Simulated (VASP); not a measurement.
# CoW3 (P4/mmm) in VASP: single point with PBE

Aim: the single point of CoW3 with PBE.

All numbers are computed with VASP 6.6.1; they aren't measurements. Logs are shortened: lines on timing, memory, paths and dates and some standing lists are left out, and cuts for length are marked.

## (1) The cell of the first run

The structure is tetragonal, space group P4/mmm (No. 123). Conventional cell: a = 4.094 Å, b = 4.094 Å, c = 3.899 Å, α = 90.00°, β = 90.00°, γ = 90.00°. Within 3.7 Å of Co (site symmetry 4/mmm) lie 12 W at 2.83 to 2.90 Å. Within 3.7 Å of W (site symmetry mmm) lie 4 Co at 2.83 Å and 8 W at 2.83 to 2.90 Å. W (site symmetry 4/mmm) has 8 W at 2.83 Å and 4 Co at 2.90 Å within 3.7 Å.

## (2) Single point, PBE (strain +0.050 along x and y, +0.000 along z)

File INCAR:

```
SYSTEM = CoW3
PREC = Accurate ; ENCUT = 520
EDIFF = 1E-6 ; ISMEAR = 0
SIGMA = 0.15 ; LREAL = .False.
LASPH = .True. ; NELM = 100
ALGO = Fast ; ISIF = 2
LWAVE = .False. ; LCHARG = .True.
GGA = PE ; LELF = .True.
LVHAR = .True. ; NBANDS = 34
```

File KPOINTS:

```
Automatic mesh
0
Gamma
  12 12 12
  0 0 0
```

File POSCAR:

```
CoW3
1.0
    4.0941677610      0.0000000000      0.0000000000
    0.0000000000      4.0941677610      0.0000000000
    0.0000000000      0.0000000000      3.8992073914
Co W
1 3
Direct
    0.0000000000      0.0000000000      0.0000000000
    0.0000000000      0.5000000000      0.5000000000
    0.5000000000      0.0000000000      0.5000000000
    0.5000000000      0.5000000000      0.0000000000
```

Potentials or basis: VASP PAW PBE potentials, release 64 (Co, W_sv).

Started as:

```sh
$ cat potpaw_PBE.64/Co/POTCAR potpaw_PBE.64/W_sv/POTCAR > POTCAR
$ mpirun -np 1 vasp_std > vasp.out
```

OUTCAR:

```text
SYSTEM = CoW3
   PREC = Accurate
   ENCUT = 520
   EDIFF = 1E-6
   ISMEAR = 0
   LREAL = .False.
   LASPH = .True.
   NELM = 100
   ISIF = 2
   GGA = PE

 ion  position               nearest neighbor table
   1  0.000  0.000  0.000-   2 2.83   3 2.83   2 2.83   3 2.83   2 2.83   2 2.83   3 2.83   3 2.83
                             4 2.90   4 2.90   4 2.90   4 2.90
   2  0.000  0.500  0.500-   1 2.83   4 2.83   1 2.83   4 2.83   1 2.83   1 2.83   4 2.83   4 2.83
                             3 2.90   3 2.90   3 2.90   3 2.90
   3  0.500  0.000  0.500-   1 2.83   4 2.83   1 2.83   4 2.83   4 2.83   4 2.83   1 2.83   1 2.83
                             2 2.90   2 2.90   2 2.90   2 2.90
   4  0.500  0.500  0.000-   2 2.83   3 2.83   2 2.83   3 2.83   3 2.83   3 2.83   2 2.83   2 2.83
                             1 2.90   1 2.90   1 2.90   1 2.90

  LATTYP: Found a simple tetragonal cell.
 ALAT       =     4.0941677610
 C/A-ratio  =     0.9523809524

  Lattice vectors:

 A1 = (   4.0941677610,   0.0000000000,   0.0000000000)
 A2 = (   0.0000000000,   4.0941677610,   0.0000000000)
 A3 = (   0.0000000000,   0.0000000000,   3.8992073914)

Analysis of symmetry for initial positions (statically):
=====================================================================
 Subroutine PRICEL returns:
 Original cell was already a primitive cell.

 Routine SETGRP: Setting up the symmetry group for a
 simple tetragonal supercell.

 Subroutine GETGRP returns: Found 16 space group operations
 (whereof 16 operations were pure point group operations)
 out of a pool of 16 trial point group operations.

The static configuration has the point symmetry D_4h.

Analysis of symmetry for dynamics (positions and initial velocities):
=====================================================================
 Subroutine PRICEL returns:
 Original cell was already a primitive cell.

 Routine SETGRP: Setting up the symmetry group for a
 simple tetragonal supercell.

 Subroutine GETGRP returns: Found 16 space group operations
 (whereof 16 operations were pure point group operations)
 out of a pool of 16 trial point group operations.

The dynamic configuration has the point symmetry D_4h.

 Subroutine INISYM returns: Found 16 space group operations
 (whereof 16 operations are pure point group operations),
 and found     1 'primitive' translations

----------------------------------------------------------------------------------------

                                     Primitive cell

  volume of cell :      65.3593

  direct lattice vectors                    reciprocal lattice vectors
     4.094167761  0.000000000  0.000000000     0.244249884  0.000000000  0.000000000
     0.000000000  4.094167761  0.000000000     0.000000000  0.244249884  0.000000000
     0.000000000  0.000000000  3.899207391     0.000000000  0.000000000  0.256462378

  length of vectors
     4.094167761  4.094167761  3.899207391     0.244249884  0.244249884  0.256462378

  position of ions in fractional coordinates (direct lattice)
     0.000000000  0.000000000  0.000000000
     0.000000000  0.500000000  0.500000000
     0.500000000  0.000000000  0.500000000
     0.500000000  0.500000000  0.000000000

  ion indices of the primitive-cell ions
   primitive index   ion index
                 1           1
                 2           2
                 3           3
                 4           4

----------------------------------------------------------------------------------------

 KPOINTS: Automatic mesh

Automatic generation of k-mesh.
 Grid dimensions read from file:
 generate k-points for:   12   12   12

 Generating k-lattice:

  Cartesian coordinates                     Fractional coordinates (reciprocal lattice)
     0.020354157  0.000000000  0.000000000     0.083333333  0.000000000  0.000000000
     0.000000000  0.020354157  0.000000000     0.000000000  0.083333333  0.000000000
     0.000000000  0.000000000  0.021371865     0.000000000  0.000000000  0.083333333

  Length of vectors
     0.020354157  0.020354157  0.021371865

  Shift w.r.t. Gamma in fractional coordinates (k-lattice)
     0.000000000  0.000000000  0.000000000

 Subroutine IBZKPT returns following result:
 ===========================================

 Found    196 irreducible k-points:

 Following reciprocal coordinates:
            Coordinates               Weight
  0.000000  0.000000  0.000000      1.000000
  0.083333  0.000000  0.000000      4.000000
  0.166667  0.000000  0.000000      4.000000
  0.250000  0.000000  0.000000      4.000000
  0.333333  0.000000  0.000000      4.000000
  0.416667  0.000000  0.000000      4.000000
[... 16 lines left out ...]
  0.333333  0.333333  0.000000      4.000000
  0.416667  0.333333  0.000000      8.000000
 [... further k-points ...]
   k-points           NKPTS =    196   k-points in BZ     NKDIM =    196   number of bands    NBANDS=     34
   number of dos      NEDOS =    301   number of ions     NIONS =      4
   total plane-waves  NPLWV =  27000
   dimension x,y,z NGX =    30 NGY =   30 NGZ =   30
   dimension x,y,z NGXF=    60 NGYF=   60 NGZF=   60
   ions per type =               1   3
   NGX,Y,Z   is equivalent  to a cutoff of  12.18, 12.18, 12.79 a.u.
   NGXF,Y,Z  is equivalent  to a cutoff of  24.36, 24.36, 25.58 a.u.
 SYSTEM =  CoW3
   PREC   = accura    normal or accurate (medium, high low for compatibility)
   ISTART =      0    job   : 0-new  1-cont  2-samecut
   ICHARG =      2    charge: 1-file 2-atom 10-const
   ISPIN  =      1    spin polarized calculation?
   LNONCOLLINEAR =      F non collinear calculations
   LSORBIT =      F    spin-orbit coupling
   LASPH  =      T    aspherical Exc in radial PAW
   ENCUT  =  520.0 eV  38.22 Ry    6.18 a.u.   7.61  7.61  7.25*2*pi/ulx,y,z
   NELM   =    100;   NELMIN=  2; NELMDL= -5     # of ELM steps
   EDIFF  = 0.1E-05   stopping-criterion for ELM
   LREAL  =      F    real-space projection
   EDIFFG = 0.1E-04   stopping-criterion for IOM
   NSW    =      0    number of steps for IOM
   IBRION =     -1    ionic relax: 0-MD 1-quasi-New 2-CG
   NFREE  =      0    steps in history (QN), initial steepest desc. (CG)
   ISIF   =      2    stress and relaxation
   ISYM   =      2    0-nonsym 1-usesym 2-fastsym
   POTIM  = 0.5000    time-step for ionic-motion
   TEBEG  =    0.0;   TEEND  =   0.0 temperature during run
   PSTRESS=    0.0 pullay stress
   NELECT =      51.0000    total number of electrons
   NUPDOWN=      -1.0000    fix difference up-down
   EMIN   =  10.00;   EMAX   =-10.00  energy-range for DOS
   EFERMI =   0.00;   METHOD = LEGACY
   ISMEAR =     0;   SIGMA  =   0.15  broadening in eV -4-tet -1-fermi 0-gaus
   EFERMI_NEDOS =   21; number of points for ismear=-14 and -15
   IALGO  =     68    algorithm
   IMIX   =      4    mixing-type and parameters
     AMIX     =   0.40;   BMIX     =  1.00
     AMIX_MAG =   1.60;   BMIX_MAG =  1.00
  volume/ion in A,a.u.               =      16.34       110.27
  Fermi-wavevector in a.u.,A,eV,Ry     =   1.507170  2.848139 30.906486  2.271563
  Thomas-Fermi vector in A             =   2.617792
   LORBIT       =      0    0 simple, 1 ext, 2 COOP (PROOUT), +10 PAW based schemes
   GGA     = PE    functional components
   LHFCALC =     F    Hartree Fock is set to
   AEXX    =    0.0000 exact exchange contribution
   IVDW    =     0    specifies the selected vdW correction
   LEPSILON=     F    determine dielectric tensor
   LRPA    =     F    only Hartree local field effects (RPA)
 non-spin polarized calculation
 RMM-DIIS sequential band-by-band and
 Gauss-broadening in eV      SIGMA  =   0.15
  energy-cutoff  :      520.00
  volume of cell :       65.36
 maximum number of plane-waves:      1784
   NGX = 15   NGY = 15   NGZ = 15

 number of electron      51.0000030 magnetization

 Free energy of the ion-electron system (eV)
  ---------------------------------------------------
  ext. energy  EPLUGINS =         0.00000000
  ---------------------------------------------------
  free energy    TOTEN  =       -44.42841805 eV

  energy without entropy =      -44.36850342  energy(sigma->0) =      -44.39846074

 E-fermi :   9.2425     XC(G=0): -12.9549

 val. band max:        9.2423545620   @ k =   0.5000   0.3333   0.0833
 cond. band min:       9.2425453279   @ k =   0.2500   0.1667   0.2500
 fundamental gap:      0.0001907659
 Fermi energy:         9.2424556658

 k-point     1 :       0.0000    0.0000    0.0000
  band No.  band energies     occupation
      1     -64.6507      2.00000
      2     -64.5717      2.00000
      3     -64.4907      2.00000
      4     -29.1385      2.00000
      5     -29.1385      2.00000
      6     -29.1287      2.00000
[... 26 lines left out ...]
     33      14.1675      0.00000
     34      14.5726      0.00000

 k-point     2 :       0.0833    0.0000    0.0000
  band No.  band energies     occupation
      1     -64.6492      2.00000
      2     -64.5727      2.00000
      3     -64.4912      2.00000
      4     -29.1322      2.00000
      5     -29.1270      2.00000
      6     -29.1217      2.00000
[... 26 lines left out ...]
     33      14.0004      0.00000
     34      14.6274      0.00000

 k-point     3 :       0.1667    0.0000    0.0000
  band No.  band energies     occupation
      1     -64.6449      2.00000
      2     -64.5757      2.00000
      3     -64.4925      2.00000
      4     -29.1140      2.00000
      5     -29.1014      2.00000
      6     -29.0931      2.00000
[... 26 lines left out ...]
     33      13.5749      0.00000
     34      15.0142      0.00000
[... 704 lines left out ...]
 k-point    23 :       0.3333    0.3333    0.0000
  band No.  band energies     occupation
      1     -64.6147      2.00000
      2     -64.5930      2.00000
      3     -64.5051      2.00000
      4     -29.0739      2.00000
      5     -28.9372      2.00000
      6     -28.9263      2.00000
[... 26 lines left out ...]
     33      12.6233      0.00000
     34      12.7772      0.00000

 k-point    24 :       0.4167    0.3333    0.0000
  band No.  band energies     occupation
      1     -64.6085      2.00000
      2     -64.5967      2.00000
      3     -64.5075      2.00000
      4     -29.0549      2.00000
      5     -28.9837      2.00000
      6     -28.8851      2.00000
[... 26 lines left out ...]
     33      12.2875      0.00000
     34      12.7832      0.00000

 [... further k-points ...]

------------------------ aborting loop because EDIFF is reached ----------------------------------------

  FORCE on cell =-STRESS in cart. coord.  units (eV):
  Direction    XX          YY          ZZ          XY          YZ          ZX
  --------------------------------------------------------------------------------------
  -------------------------------------------------------------------------------------
  Total       -8.8789330     -8.8789330     -8.7800417      0.0000000      0.0000000      0.0000000
  in kB     -217.6525494   -217.6525494   -215.2283910      0.0000000      0.0000000      0.0000000
  external PRESSURE =    -216.8444966 kB  Pullay stress =       0.0000000 kB

 VOLUME and BASIS-vectors are now :
 -----------------------------------------------------------------------------
  energy-cutoff  :      520.00
  volume of cell :       65.36
      direct lattice vectors                 reciprocal lattice vectors
     4.094167761  0.000000000  0.000000000     0.244249884  0.000000000  0.000000000
     0.000000000  4.094167761  0.000000000     0.000000000  0.244249884  0.000000000
     0.000000000  0.000000000  3.899207391     0.000000000  0.000000000  0.256462378

 POSITION                                       TOTAL-FORCE (eV/Angst)
 -----------------------------------------------------------------------------------
      0.00000      0.00000      0.00000         0.000000      0.000000      0.000000
      0.00000      2.04708      1.94960         0.000000      0.000000      0.000000
      2.04708      0.00000      1.94960         0.000000      0.000000      0.000000
      2.04708      2.04708      0.00000         0.000000      0.000000      0.000000
 -----------------------------------------------------------------------------------
    total drift:                                0.000000      0.000000     -0.000000

  FREE ENERGIE OF THE ION-ELECTRON SYSTEM (eV)
  ---------------------------------------------------
  free  energy   TOTEN  =       -44.4284180518 eV

  energy  without entropy=      -44.3685034215  energy(sigma->0) =      -44.39846074
```

Wall time 12 min (1 thread of Intel Xeon 8259CL, shared host); peak memory 0.45 GiB.

Results:

```
Free energy            : -44.4284 eV
Pressure               : -21.7 GPa
Band gap on the k mesh : zero (an odd number of electrons rules out a gap without spin polarisation)
```

Stress tensor (GPa, compression positive):
```
-21.77   0.00   0.00
  0.00 -21.77   0.00
  0.00   0.00 -21.52
```

Caveat: the cell differs from its parent crystal (strain +0.050 along x and y, +0.000 along z); the cell stands under tension; spin-orbit coupling is left out, which moves the levels of the heavy elements; the run has no spin polarisation. Spin polarisation is off, so any magnetic state and its effect on volume and gap are missing.
